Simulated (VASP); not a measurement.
# Cr (Im-3m) in VASP: electric field gradients with PBE

Aim: the electric field gradients of Cr with PBE.

Program: VASP 6.6.1. These are calculated values, not measurements. Logs are shortened: lines on timing, memory, paths and dates and some standing lists are left out, and cuts for length are marked.

**1. The cell of the first run**

It takes space group Im-3m (No. 229, cubic). The conventional cell has a = 2.874 Å, b = 2.874 Å, c = 2.874 Å, α = 90.00°, β = 90.00°, γ = 90.00°. Cr (site symmetry m-3m) has 14 Cr at 2.49 to 2.87 Å within 3.3 Å.

**2. Electric field gradients, PBE, collinear spin, ferromagnetic start (11.87 Å³/atom)**

Contents of INCAR:

```
SYSTEM = Cr
PREC = Accurate ; ENCUT = 520
EDIFF = 1E-8 ; ISMEAR = -1
SIGMA = 0.08 ; LREAL = .False.
LASPH = .True. ; NELM = 200
ALGO = Normal ; ISIF = 2
LWAVE = .False. ; LCHARG = .False.
ISPIN = 2 ; MAGMOM = 3
LORBIT = 11 ; LMAXMIX = 4
GGA = PE ; LEFG = .True.
NBANDS = 17 ; GGA_COMPAT = .False.
```

Contents of KPOINTS:

```
regular mesh
0
Gamma
  18 18 18
  0 0 0
```

Contents of POSCAR:

```
Cr
1.0
   -1.4371273887      1.4371273887      1.4371273887
    1.4371273887     -1.4371273887      1.4371273887
    1.4371273887      1.4371273887     -1.4371273887
Cr
1
Direct
    0.0000000000      0.0000000000      0.0000000000
```

Potentials or basis: VASP PAW PBE potentials, release 64 (Cr_sv).

The run is started by

```sh
$ cat potpaw_PBE.64/Cr_sv/POTCAR > POTCAR
$ mpirun -np 1 vasp_std > vasp.out
```

OUTCAR:

```text
SYSTEM = Cr
   PREC = Accurate
   ENCUT = 520
   EDIFF = 1E-8
   ISMEAR = -1
   LREAL = .False.
   LASPH = .True.
   NELM = 200
   ISIF = 2
   ISPIN = 2
   LORBIT = 11
   GGA = PE

 ion  position               nearest neighbor table
   1  0.000  0.000  0.000-

  LATTYP: Found a body centered cubic cell.
 ALAT       =     2.8742547774

  Lattice vectors:

 A1 = (  -1.4371273887,   1.4371273887,   1.4371273887)
 A2 = (   1.4371273887,  -1.4371273887,   1.4371273887)
 A3 = (   1.4371273887,   1.4371273887,  -1.4371273887)

Analysis of symmetry for initial positions (statically):
=====================================================================
 Subroutine PRICEL returns:
 Original cell was already a primitive cell.

 Routine SETGRP: Setting up the symmetry group for a
 body centered cubic supercell.

 Subroutine GETGRP returns: Found 48 space group operations
 (whereof 48 operations were pure point group operations)
 out of a pool of 48 trial point group operations.

The static configuration has the point symmetry O_h .

Analysis of symmetry for dynamics (positions and initial velocities):
=====================================================================
 Subroutine PRICEL returns:
 Original cell was already a primitive cell.

 Routine SETGRP: Setting up the symmetry group for a
 body centered cubic supercell.

 Subroutine GETGRP returns: Found 48 space group operations
 (whereof 48 operations were pure point group operations)
 out of a pool of 48 trial point group operations.

The dynamic configuration has the point symmetry O_h .

Analysis of structural, dynamic, and magnetic symmetry:
=====================================================================
 Subroutine PRICEL returns:
 Original cell was already a primitive cell.

 Routine SETGRP: Setting up the symmetry group for a
 body centered cubic supercell.

 Subroutine GETGRP returns: Found 48 space group operations
 (whereof 48 operations were pure point group operations)
 out of a pool of 48 trial point group operations.

The overall configuration has the point symmetry O_h .

 Subroutine INISYM returns: Found 48 space group operations
 (whereof 48 operations are pure point group operations),
 and found     1 'primitive' translations

----------------------------------------------------------------------------------------

                                     Primitive cell

  volume of cell :      11.8726

  direct lattice vectors                    reciprocal lattice vectors
    -1.437127389  1.437127389  1.437127389     0.000000000  0.347916270  0.347916270
     1.437127389 -1.437127389  1.437127389     0.347916270  0.000000000  0.347916270
     1.437127389  1.437127389 -1.437127389     0.347916270  0.347916270  0.000000000

  length of vectors
     2.489177654  2.489177654  2.489177654     0.492027907  0.492027907  0.492027907

  position of ions in fractional coordinates (direct lattice)
     0.000000000  0.000000000  0.000000000

  ion indices of the primitive-cell ions
   primitive index   ion index
                 1           1

----------------------------------------------------------------------------------------

 KPOINTS: regular mesh

Automatic generation of k-mesh.
 Grid dimensions read from file:
 generate k-points for:   18   18   18

 Generating k-lattice:

  Cartesian coordinates                     Fractional coordinates (reciprocal lattice)
     0.000000000  0.019328682  0.019328682     0.055555556  0.000000000  0.000000000
     0.019328682  0.000000000  0.019328682     0.000000000  0.055555556  0.000000000
     0.019328682  0.019328682  0.000000000     0.000000000  0.000000000  0.055555556

  Length of vectors
     0.027334884  0.027334884  0.027334884

  Shift w.r.t. Gamma in fractional coordinates (k-lattice)
     0.000000000  0.000000000  0.000000000

 Subroutine IBZKPT returns following result:
 ===========================================

 Found    195 irreducible k-points:

 Following reciprocal coordinates:
            Coordinates               Weight
  0.000000  0.000000  0.000000      1.000000
  0.055556  0.000000  0.000000     12.000000
  0.111111  0.000000  0.000000     12.000000
  0.166667  0.000000  0.000000     12.000000
  0.222222  0.000000  0.000000     12.000000
  0.277778  0.000000  0.000000     12.000000
[... 16 lines left out ...]
  0.333333  0.111111  0.000000     48.000000
  0.388889  0.111111 -0.000000     48.000000
 [... further k-points ...]
   k-points           NKPTS =    195   k-points in BZ     NKDIM =    195   number of bands    NBANDS=     17
   number of dos      NEDOS =    301   number of ions     NIONS =      1
   total plane-waves  NPLWV =   8000
   dimension x,y,z NGX =    20 NGY =   20 NGZ =   20
   dimension x,y,z NGXF=    40 NGYF=   40 NGZF=   40
   ions per type =               1
   NGX,Y,Z   is equivalent  to a cutoff of  13.36, 13.36, 13.36 a.u.
   NGXF,Y,Z  is equivalent  to a cutoff of  26.71, 26.71, 26.71 a.u.
 SYSTEM =  Cr
   PREC   = accura    normal or accurate (medium, high low for compatibility)
   ISTART =      0    job   : 0-new  1-cont  2-samecut
   ICHARG =      2    charge: 1-file 2-atom 10-const
   ISPIN  =      2    spin polarized calculation?
   LNONCOLLINEAR =      F non collinear calculations
   LSORBIT =      F    spin-orbit coupling
   LASPH  =      T    aspherical Exc in radial PAW
   ENCUT  =  520.0 eV  38.22 Ry    6.18 a.u.   4.63  4.63  4.63*2*pi/ulx,y,z
   NELM   =    200;   NELMIN=  2; NELMDL= -5     # of ELM steps
   EDIFF  = 0.1E-07   stopping-criterion for ELM
   LREAL  =      F    real-space projection
   EDIFFG = 0.1E-06   stopping-criterion for IOM
   NSW    =      0    number of steps for IOM
   IBRION =     -1    ionic relax: 0-MD 1-quasi-New 2-CG
   NFREE  =      0    steps in history (QN), initial steepest desc. (CG)
   ISIF   =      2    stress and relaxation
   ISYM   =      2    0-nonsym 1-usesym 2-fastsym
   POTIM  = 0.5000    time-step for ionic-motion
   TEBEG  =    0.0;   TEEND  =   0.0 temperature during run
   PSTRESS=    0.0 pullay stress
   NELECT =      14.0000    total number of electrons
   NUPDOWN=      -1.0000    fix difference up-down
   EMIN   =  10.00;   EMAX   =-10.00  energy-range for DOS
   EFERMI =   0.00;   METHOD = LEGACY
   ISMEAR =    -1;   SIGMA  =   0.08  broadening in eV -4-tet -1-fermi 0-gaus
   EFERMI_NEDOS =   21; number of points for ismear=-14 and -15
   IALGO  =     38    algorithm
   IMIX   =      4    mixing-type and parameters
     AMIX     =   0.40;   BMIX     =  1.00
     AMIX_MAG =   1.60;   BMIX_MAG =  1.00
  volume/ion in A,a.u.               =      11.87        80.12
  Fermi-wavevector in a.u.,A,eV,Ry     =   1.729560  3.268394 40.700156  2.991377
  Thomas-Fermi vector in A             =   2.804282
   LORBIT       =     11    0 simple, 1 ext, 2 COOP (PROOUT), +10 PAW based schemes
   GGA     = PE    functional components
   LHFCALC =     F    Hartree Fock is set to
   AEXX    =    0.0000 exact exchange contribution
   IVDW    =     0    specifies the selected vdW correction
   LEPSILON=     F    determine dielectric tensor
   LRPA    =     F    only Hartree local field effects (RPA)
 spin polarized calculation
  energy-cutoff  :      520.00
  volume of cell :       11.87
 maximum number of plane-waves:       333
   NGX =  9   NGY =  9   NGZ =  9

 number of electron      14.0000020 magnetization      -0.0000004

 number of electron      14.0000020 magnetization       0.0000046

 Free energy of the ion-electron system (eV)
  ---------------------------------------------------
  ext. energy  EPLUGINS =         0.00000000
  ---------------------------------------------------
  free energy    TOTEN  =        -9.60274779 eV

  energy without entropy =       -9.58589691  energy(sigma->0) =       -9.59432235

 E-fermi :  13.5482     XC(G=0): -13.5761

 val. band max:       13.5445455102   @ k =   0.3889   0.0556   0.0556
 cond. band min:      13.5632393660   @ k =  -0.3333   0.3333   0.2222
 fundamental gap:      0.0186938558
 Fermi energy:        13.5481813919

 spin component 1

 k-point     1 :       0.0000    0.0000    0.0000
  band No.  band energies     occupation
      1     -58.3763      1.00000
      2     -29.1724      1.00000
      3     -29.1724      1.00000
      4     -29.1724      1.00000
      5       5.7520      1.00000
      6      12.6659      0.99998
[... 9 lines left out ...]
     16      46.0819      0.00000
     17      46.0819      0.00000

 k-point     2 :       0.0556    0.0000    0.0000
  band No.  band energies     occupation
      1     -58.3708      1.00000
      2     -29.1989      1.00000
      3     -29.1806      1.00000
      4     -29.1726      1.00000
      5       5.8839      1.00000
      6      12.6151      0.99999
[... 9 lines left out ...]
     16      44.8710      0.00000
     17      45.0007      0.00000
[... 421 lines left out ...]
 k-point    24 :       0.3889    0.1111   -0.0000
  band No.  band energies     occupation
      1     -58.1897      1.00000
      2     -29.9640      1.00000
      3     -29.4621      1.00000
      4     -29.2135      1.00000
      5       9.5259      1.00000
      6      11.2540      1.00000
[... 9 lines left out ...]
     16      44.0880      0.00000
     17      50.5957      0.00000

 [... further k-points ...]

 spin component 2

 k-point     1 :       0.0000    0.0000    0.0000
  band No.  band energies     occupation
      1     -58.3763      1.00000
      2     -29.1724      1.00000
      3     -29.1724      1.00000
      4     -29.1724      1.00000
      5       5.7520      1.00000
      6      12.6660      0.99998
[... 9 lines left out ...]
     16      46.0819      0.00000
     17      46.0819      0.00000

 k-point     2 :       0.0556    0.0000    0.0000
  band No.  band energies     occupation
      1     -58.3708      1.00000
      2     -29.1989      1.00000
      3     -29.1806      1.00000
      4     -29.1726      1.00000
      5       5.8839      1.00000
      6      12.6151      0.99999
[... 9 lines left out ...]
     16      44.8710      0.00000
     17      45.0007      0.00000
[... 421 lines left out ...]
 k-point    24 :       0.3889    0.1111   -0.0000
  band No.  band energies     occupation
      1     -58.1897      1.00000
      2     -29.9640      1.00000
      3     -29.4621      1.00000
      4     -29.2135      1.00000
      5       9.5259      1.00000
      6      11.2540      1.00000
[... 9 lines left out ...]
     16      44.0880      0.00000
     17      50.5957      0.00000

 [... further k-points ...]

------------------------ aborting loop because EDIFF is reached ----------------------------------------

  FORCE on cell =-STRESS in cart. coord.  units (eV):
  Direction    XX          YY          ZZ          XY          YZ          ZX
  --------------------------------------------------------------------------------------
  -------------------------------------------------------------------------------------
  Total       -0.7423269     -0.7423269     -0.7423269     -0.0000000      0.0000000     -0.0000000
  in kB     -100.1751531   -100.1751531   -100.1751531     -0.0000000      0.0000000     -0.0000000
  external PRESSURE =    -100.1751531 kB  Pullay stress =       0.0000000 kB

 VOLUME and BASIS-vectors are now :
 -----------------------------------------------------------------------------
  energy-cutoff  :      520.00
  volume of cell :       11.87
      direct lattice vectors                 reciprocal lattice vectors
    -1.437127389  1.437127389  1.437127389     0.000000000  0.347916270  0.347916270
     1.437127389 -1.437127389  1.437127389     0.347916270  0.000000000  0.347916270
     1.437127389  1.437127389 -1.437127389     0.347916270  0.347916270  0.000000000

 POSITION                                       TOTAL-FORCE (eV/Angst)
 -----------------------------------------------------------------------------------
      0.00000      0.00000      0.00000         0.000000     -0.000000      0.000000
 -----------------------------------------------------------------------------------
    total drift:                                0.000000     -0.000000      0.000000

  FREE ENERGIE OF THE ION-ELECTRON SYSTEM (eV)
  ---------------------------------------------------
  free  energy   TOTEN  =        -9.6027477869 eV

  energy  without entropy=       -9.5858969136  energy(sigma->0) =       -9.59432235

 Electric field gradients (V/A^2)
---------------------------------------------------------------------
 ion       V_xx      V_yy      V_zz      V_xy      V_xz      V_yz
---------------------------------------------------------------------
   1      -0.000     0.000     0.000     0.009     0.009     0.009
---------------------------------------------------------------------

 Electric field gradients after diagonalization (V/A^2)
 (convention: |V_zz| > |V_xx| > |V_yy|)
----------------------------------------------------------------------
 ion       V_xx      V_yy      V_zz     asymmetry (V_yy - V_xx)/ V_zz
----------------------------------------------------------------------
   1      -0.009    -0.009     0.019       0.000
----------------------------------------------------------------------

           NMR quadrupolar parameters

 Cq : quadrupolar parameter    Cq=e*Q*V_zz/h
 eta: asymmetry parameters     (V_yy - V_xx)/ V_zz
 Q  : nuclear electric quadrupole moment in mb (millibarn)
----------------------------------------------------------------------
 ion       Cq(MHz)       eta       Q (mb)
----------------------------------------------------------------------
   1       0.000       0.000       1.000
----------------------------------------------------------------------

 total charge

# of ion       s       p       d       tot
------------------------------------------
    1        2.181   6.018   3.540  11.739

 magnetization (x)

# of ion       s       p       d       tot
------------------------------------------
    1        0.000  -0.000   0.000   0.000
```

Wall time 84 s (1 thread of Intel Xeon Platinum 8259CL at 2.50GHz (Skylake/Cascade Lake), shared host); peak memory 0.17 GiB.

Results:

* Free energy: -9.6027 eV
* Pressure: -10.0 GPa
* Band gap on the k mesh: zero (filled and empty bands overlap)
* Net moment: 0.00 μB per cell
* Largest electric field gradient by atom: under 0.05 V/Å² on every atom
* Valence electrons inside the program's atomic spheres: Cr 11.74

Levels at points of the mesh, in eV from the Fermi level:
Spin up:
| k point | band 4 | band 5 | band 6 | band 7 | band 8 | band 9 | band 10 | band 11 |
| --- | --- | --- | --- | --- | --- | --- | --- | --- |
| (0.00, 0.00, 0.00) | -42.72 | -7.80 | -0.88 | -0.88 | -0.88 | 1.11 | 1.11 | 22.14 |
| (0.50, 0.00, 0.00) | -42.73 | -4.32 | -2.38 | 0.99 | 1.10 | 1.44 | 2.74 | 9.57 |
| (0.50, 0.50, 0.50) | -43.30 | -4.17 | -4.17 | 2.37 | 2.37 | 2.37 | 10.32 | 10.32 |
Spin down:
```tsv
k point	band 4	band 5	band 6	band 7	band 8	band 9	band 10	band 11
(0.00, 0.00, 0.00)	-42.72	-7.80	-0.88	-0.88	-0.88	1.11	1.11	22.14
(0.50, 0.00, 0.00)	-42.73	-4.32	-2.38	0.99	1.10	1.44	2.74	9.57
(0.50, 0.50, 0.50)	-43.30	-4.17	-4.17	2.37	2.37	2.37	10.32	10.32
```

Caveat: the cell stands under tension; the moments typed at the start vanished in this run.
